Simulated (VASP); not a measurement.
# W (Im-3m) in VASP: notebook, part 2 of 2

VASP 6.6.1. Earlier steps stand in the parts before.

### 3 Elastic constants, PBEsol

Input file INCAR:

```
SYSTEM = W
PREC     = Accurate       ! precision mode
ENCUT    = 600            ! plane-wave cutoff, eV
EDIFF    = 1E-8           ! SCF threshold, eV
ISMEAR   = -1             ! smearing method
SIGMA    = 0.05           ! smearing width, eV
LREAL    = .False.        ! projectors in reciprocal space
LASPH    = .True.         ! aspherical terms in the spheres
NELM     = 60             ! most SCF steps
ALGO     = Normal         ! electronic algorithm
ISIF     = 3              ! what is computed and relaxed
LWAVE    = .False.        ! write WAVECAR
LCHARG   = .False.        ! write CHGCAR
GGA      = PS             ! functional
IBRION   = 6              ! ionic algorithm
NFREE    = 2            
POTIM    = 0.015          ! step
NSW      = 1              ! ionic steps
```

Input file KPOINTS:

```
regular mesh
0
Gamma
  9 9 9
  0 0 0
```

Input file POSCAR:

```
W
1.0
   -1.5823450000      1.5823450000      1.5823450000
    1.5823450000     -1.5823450000      1.5823450000
    1.5823450000      1.5823450000     -1.5823450000
W
1
Direct
    0.0000000000      0.0000000000      0.0000000000
```

Potentials or basis: VASP PAW PBE potentials, release 64 (W_sv).

The run is started by

```
$ cat potpaw_PBE.64/W_sv/POTCAR > POTCAR
$ mpirun -np 1 vasp_std > vasp.out
```

OUTCAR:

```text
SYSTEM = W
   PREC = Accurate
   ENCUT = 600
   EDIFF = 1E-8
   ISMEAR = -1
   LREAL = .False.
   LASPH = .True.
   NELM = 60
   ISIF = 3
   GGA = PS
   IBRION = 6
   NFREE = 2
   POTIM = 0.015
   NSW = 1

 ion  position               nearest neighbor table
   1  0.000  0.000  0.000-

  LATTYP: Found a body centered cubic cell.
 ALAT       =     3.1646900000

  Lattice vectors:

[... 765 lines left out ...]
      0.000000  0.000000  0.000000    -0.093708    0.995600    0.000000

   2 f/i=    0.000000 THz     0.000000 2PiTHz    0.000000 cm-1     0.000000 meV
             X         Y         Z           dx          dy          dz
      0.000000  0.000000  0.000000    -0.995600   -0.093708    0.000000

   3 f/i=    0.000000 THz     0.000000 2PiTHz    0.000000 cm-1     0.000000 meV
             X         Y         Z           dx          dy          dz
      0.000000  0.000000  0.000000     0.000000    0.000000    1.000000

--------------------------------------------------------------------------------------------------------

 ELASTIC MODULI CONTR FROM IONIC RELAXATION (kBar)
 Direction    XX          YY          ZZ          XY          YZ          ZX
 --------------------------------------------------------------------------------
 XX           0.0000      0.0000      0.0000      0.0000      0.0000      0.0000
 YY           0.0000      0.0000      0.0000      0.0000      0.0000      0.0000
 ZZ           0.0000      0.0000      0.0000      0.0000      0.0000      0.0000
 XY           0.0000      0.0000      0.0000      0.0000      0.0000      0.0000
 YZ           0.0000      0.0000      0.0000      0.0000      0.0000      0.0000
 ZX           0.0000      0.0000      0.0000      0.0000      0.0000      0.0000
 --------------------------------------------------------------------------------

 TOTAL ELASTIC MODULI (kBar)
 Direction    XX          YY          ZZ          XY          YZ          ZX
 --------------------------------------------------------------------------------
 XX        4967.2191   2290.7809   2290.7809     -0.0000     -0.0000      0.0000
 YY        2290.7809   4967.2191   2290.7809     -0.0000     -0.0000      0.0000
 ZZ        2290.7809   2290.7809   4967.2191     -0.0000     -0.0000      0.0000
 XY          -0.0000     -0.0000     -0.0000   1118.8757      0.0000      0.0000
 YZ          -0.0000     -0.0000     -0.0000      0.0000   1118.8757      0.0000
 ZX           0.0000      0.0000      0.0000      0.0000      0.0000   1118.8757
 --------------------------------------------------------------------------------
```

OSZICAR:

```text
N       E                     dE             d eps       ncg     rms          rms(c)
DAV:   1     0.817942212155E+02    0.81794E+02   -0.84692E+03   770   0.158E+03
DAV:   2    -0.128593260609E+02   -0.94654E+02   -0.91569E+02   842   0.354E+02
DAV:   3    -0.145108796850E+02   -0.16516E+01   -0.16406E+01   874   0.455E+01
[... 165 lines left out ...]
DAV:   3    -0.138196475938E+02    0.60328E-03   -0.17864E-03   874   0.724E-01    0.833E-03
DAV:   4    -0.138196578743E+02   -0.10280E-04   -0.14271E-04   788   0.147E-01    0.418E-03
DAV:   5    -0.138196599680E+02   -0.20937E-05   -0.25141E-06   833   0.241E-02    0.115E-03
DAV:   6    -0.138196600757E+02   -0.10771E-06   -0.11864E-07   806   0.454E-03    0.141E-04
DAV:   7    -0.138196600855E+02   -0.98057E-08   -0.91756E-10   478   0.432E-04
  15 F= -.13819660E+02 E0= -.13815441E+02  d E =-.843850E-02
```

Run time: 3.5 min. Hardware: 1 thread of Intel Xeon Platinum 8259CL at 2.50GHz (Skylake/Cascade Lake), shared host; peak memory 0.21 GiB.

Results:

| Quantity | Value |
| --- | --- |
| Elastic constants C11, C12, C44 | 494, 226, 112 GPa |
| Voigt bulk modulus | 316 GPa |

Elastic tensor in Voigt notation (GPa, in the Cartesian axes of the cell as first typed):
```
494 226 226   0   0   0
226 494 226   0   0   0
226 226 494   0   0   0
  0   0   0 112   0   0
  0   0   0   0 112   0
  0   0   0   0   0 112
```

Clamped-ion elastic tensor (GPa):
```
494 226 226   0   0   0
226 494 226   0   0   0
226 226 494   0   0   0
  0   0   0 112   0   0
  0   0   0   0 112   0
  0   0   0   0   0 112
```

Note on the elastic constants: the cell is under a tension of 2.8 GPa (a pressure of −2.8 GPa), the mean of the first three numbers on the first "in kB" line of OUTCAR. VASP's IBRION = 6 tables leave the pressure out of the nine constants of the upper-left block (C11, C12, …, C33). This is a convention, and it matters only for a stressed cell: the moduli and the test of stability need the slopes of stress against strain, which include it. So 2.8 GPa was taken from those nine, and the others, such as C44, are unchanged. That makes C11 494 GPa in place of 497, and the Voigt bulk modulus 316 GPa in place of 318. The table in the OUTCAR excerpt is as VASP printed it.

Caveat: the cell is under stress, which shifts elastic constants; the PAW data sets were made with another functional, which shifts forces and pressure a little; spin-orbit coupling is left out, which moves the levels of the heavy elements.

### 4 Elastic constants, revPBE+U

Input file INCAR:

```
SYSTEM = W
ALGO = Normal
EDIFF = 1E-8
ENCUT = 600
GGA = RE
IBRION = 6
ISIF = 3
ISMEAR = 0
LASPH = .True.
LCHARG = .False.
LDAU = .True.
LDAUJ = 0
LDAUL = 2
LDAUPRINT = 1
LDAUTYPE = 2
LDAUU = 3.5
LMAXMIX = 4
LREAL = .False.
LWAVE = .False.
NBANDS = 13
NELM = 150
NFREE = 2
NSW = 1
POTIM = 0.015
PREC = Accurate
SIGMA = 0.01
```

Input file KPOINTS:

```
k-points
0
Gamma
  8 8 8
  0 0 0
```

POSCAR is that of step 3.

The run is started by

```
$ cat potpaw_PBE.64/W_sv/POTCAR > POTCAR
$ mpirun -np 1 vasp_std > vasp.out
```

Wall time 4.7 min (1 thread of AMD EPYC 7R43 (Zen 3), shared host); peak memory 0.16 GiB.

The run converged. Its results:

| Item | Value |
| --- | --- |
| Elastic constants C11, C12, C44 | 655, 218, 206 GPa |
| Voigt bulk modulus | 363 GPa |

Elastic tensor in Voigt notation (GPa, in the Cartesian axes of the cell as first typed):
```
655 218 218   0   0   0
218 655 218   0   0   0
218 218 655   0   0   0
  0   0   0 206   0   0
  0   0   0   0 206   0
  0   0   0   0   0 206
```

Eigenvalues of the final occupation matrices:
```
    site  spin  trace               eigenvalues
site 1 d     1   1.66  0.22 0.22 0.40 0.40 0.40
site 1 d     2   1.66  0.22 0.22 0.40 0.40 0.40
```

Clamped-ion elastic tensor (GPa):
```
655 218 218   0   0   0
218 655 218   0   0   0
218 218 655   0   0   0
  0   0   0 206   0   0
  0   0   0   0 206   0
  0   0   0   0   0 206
```

Note on the elastic constants: here the cell is under a pressure of 19.5 GPa, so 19.5 GPa was added to the nine constants of the upper-left block (C11, C12, …, C33). That makes C11 655 GPa in place of 635, and the Voigt bulk modulus 363 GPa in place of 344.

Caveat: the cell is under stress, which shifts elastic constants; the PAW data sets were made with another functional, which shifts forces and pressure a little; spin-orbit coupling is left out, which moves the levels of the heavy elements; the U is typed as a test and isn't derived for this compound.

### 5 Vibrations by perturbation theory, PBEsol

Input file INCAR:

```
SYSTEM = W
PREC = Accurate ; ENCUT = 500
EDIFF = 1E-8 ; ISMEAR = -1
SIGMA = 0.05 ; LREAL = .False.
LASPH = .True. ; NELM = 120
ALGO = Normal ; ISIF = 2
LWAVE = .False. ; LCHARG = .False.
GGA = PS ; NBANDS = 13
IBRION = 8 ; NSW = 1
GGA_COMPAT = .False.
```

Input file KPOINTS:

```
Automatic mesh
0
Gamma
  9 9 9
  0 0 0
```

POSCAR is that of step 4.

Potentials or basis: VASP PAW PBE potentials, release 64 (W_sv).

The run is started by

```
$ cat potpaw_PBE.64/W_sv/POTCAR > POTCAR
$ mpirun -np 1 vasp_std > vasp.out
```

OUTCAR:

```text
SYSTEM = W
   PREC = Accurate
   ENCUT = 500
   EDIFF = 1E-8
   ISMEAR = -1
   LREAL = .False.
   LASPH = .True.
   NELM = 120
   ISIF = 2
   GGA = PS
   IBRION = 8
   NSW = 1

 ion  position               nearest neighbor table
   1  0.000  0.000  0.000-

  LATTYP: Found a body centered cubic cell.
 ALAT       =     3.1646900000

  Lattice vectors:

 A1 = (  -1.5823450000,   1.5823450000,   1.5823450000)
 A2 = (   1.5823450000,  -1.5823450000,   1.5823450000)
 A3 = (   1.5823450000,   1.5823450000,  -1.5823450000)

Analysis of symmetry for initial positions (statically):
=====================================================================
 Subroutine PRICEL returns:
 Original cell was already a primitive cell.

 Routine SETGRP: Setting up the symmetry group for a
 body centered cubic supercell.

 Subroutine GETGRP returns: Found 48 space group operations
[... 594 lines left out ...]
  ---------------------------------------------------
  free energy    TOTEN  =        -0.27516756 eV

  energy without entropy =       -0.27516756

------------------------ aborting loop because EDIFF is reached ----------------------------------------

 INTERNAL STRAIN TENSOR  FOR ION    1  DIRECTION 1   (eV/Angst):
 -----------------------------------------------------------------------------
     0.02893 -0.00000  0.00000
    -0.00000  0.00712 -0.00000
    -0.00000 -0.00000  0.00712

 INTERNAL STRAIN TENSOR FOR ION    1 for displacements in x,y,z  (eV/Angst):
          X           Y           Z          XY          YZ          ZX
  --------------------------------------------------------------------------------
  x     0.00000     0.00000     0.00000     0.00000     0.00000     0.00000
  y     0.00000     0.00000     0.00000     0.00000     0.00000     0.00000
  z     0.00000     0.00000     0.00000     0.00000     0.00000     0.00000

 SECOND DERIVATIVES (NOT SYMMETRIZED)
 ------------------------------------
               1X          1Y          1Z
  1X    -0.001338    0.000000    0.000000
  1Y     0.000000   -0.001338    0.000000
  1Z     0.000000    0.000000   -0.001338

 Eigenvectors and eigenvalues of the dynamical matrix
 ----------------------------------------------------

   1 f  =    0.042178 THz     0.265011 2PiTHz    1.406902 cm-1     0.174433 meV
             X         Y         Z           dx          dy          dz
      0.000000  0.000000  0.000000     1.000000    0.000000    0.000000

   2 f  =    0.042178 THz     0.265011 2PiTHz    1.406902 cm-1     0.174433 meV
             X         Y         Z           dx          dy          dz
      0.000000  0.000000  0.000000     0.000000    1.000000    0.000000

   3 f  =    0.042178 THz     0.265011 2PiTHz    1.406902 cm-1     0.174433 meV
             X         Y         Z           dx          dy          dz
      0.000000  0.000000  0.000000     0.000000    0.000000    1.000000

--------------------------------------------------------------------------------------------------------

 ELASTIC MODULI CONTR FROM IONIC RELAXATION (kBar)
 Direction    XX          YY          ZZ          XY          YZ          ZX
 --------------------------------------------------------------------------------
 XX           0.0000      0.0000      0.0000      0.0000      0.0000      0.0000
 YY           0.0000      0.0000      0.0000      0.0000      0.0000      0.0000
 ZZ           0.0000      0.0000      0.0000      0.0000      0.0000      0.0000
 XY           0.0000      0.0000      0.0000      0.0000      0.0000      0.0000
 YZ           0.0000      0.0000      0.0000      0.0000      0.0000      0.0000
 ZX           0.0000      0.0000      0.0000      0.0000      0.0000      0.0000
 --------------------------------------------------------------------------------
```

stdout:

```text
POSCAR found type information on POSCAR W
 POSCAR found :  1 types and       1 ions
 scaLAPACK will be used
 -----------------------------------------------------------------------------
|                                                                             |
|                                                                             |
|     You enforced a specific xc type in the INCAR file but a different       |
|     I HOPE YOU KNOW WHAT YOU ARE DOING!                                     |
|                                                                             |
 -----------------------------------------------------------------------------

 LDA part: xc-table for (Slater+PW92), standard interpolation
 POSCAR, INCAR and KPOINTS ok, starting setup
 FFT: planning ... GRIDC
 FFT: planning ... GRID_SOFT
 FFT: planning ... GRID
 WAVECAR not read
 entering main loop
 Linear response reoptimize wavefunctions to high precision
 Linear response DOF=           1
 Linear response progress:
 first order change of Fermi-energy   0.29861E-03
 force on displaced ion       1 direction 1 :  -0.001   0.000   0.000
 Linear response finished
```

Run time: 30 s. Hardware: 1 thread of Intel Xeon 8259CL, shared host; peak memory 0.15 GiB.

Caveat: the PAW data sets were made with another functional, which shifts forces and pressure a little; spin-orbit coupling is left out, which moves the levels of the heavy elements.
